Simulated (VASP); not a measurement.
Set up this calculation in VASP 6.6.1, as the native input.

| Property | Result |
| --- | --- |
| Task | single point |
| Functional | PBE |
| Potentials or basis | VASP PAW PBE potentials, release 64 (Nd_3, Hf_pv), 4f in core |
| Cutoff | 500 eV |
| k mesh | 5 × 5 × 7 |
| Occupations | gaussian, width 0.2 eV |
| Spin | no spin polarisation |
| Dipole correction | no |
| Mended | yes |
| Further INCAR settings | ALGO = Normal; EDIFF = 1e-06; NBANDS = 18 |

The structure of NdHf lies in POSCAR:

```
NdHf
1.0
    3.0750647823     -3.1059993104      0.0000000000
    3.0750647823      3.1059993104      0.0000000000
    0.0000000000      0.0000000000      3.0381092474
Nd Hf
1 1
Direct
    0.5000000000      0.5000000000      0.5000000000
    0.0000000000      0.0000000000      0.5000000000
```

The cell was built from a structure type or drawn by symmetry, and may not be a known phase.

One way to write it, as run:

INCAR

```
SYSTEM = NdHf
PREC = Accurate ; ENCUT = 500
EDIFF = 1E-6 ; ISMEAR = 0
SIGMA = 0.2 ; LREAL = .FALSE.
LASPH = .TRUE. ; NELM = 200
ALGO = Normal ; ISIF = 2
LWAVE = .FALSE. ; LCHARG = .TRUE.
GGA = PE ; LELF = .TRUE.
LVHAR = .TRUE. ; NBANDS = 18
GGA_COMPAT = .FALSE. ; LMAXMIX = 6
```

KPOINTS

```
Automatic mesh
0
G
  5 5 7
  0 0 0
```

Potentials or basis: VASP PAW PBE potentials, release 64 (Nd_3, Hf_pv), 4f in core.

The run is started by

```sh
$ cat potpaw_PBE.64/Nd_3/POTCAR potpaw_PBE.64/Hf_pv/POTCAR > POTCAR
$ mpirun -np 1 vasp_std > vasp.out
```

It gave:

- Pressure: 0.2 GPa
- Band gap on the k mesh: zero (an odd number of electrons rules out a gap without spin polarisation)

Caveat: spin-orbit coupling is left out, which moves the levels of the heavy elements; the 4f electrons are frozen in the core, so they carry no moment and show no levels.

It took 10 s on 1 thread of Intel(R) Xeon(R) 6975P-C (Granite Rapids) (shared host), peak memory 0.18 GiB.
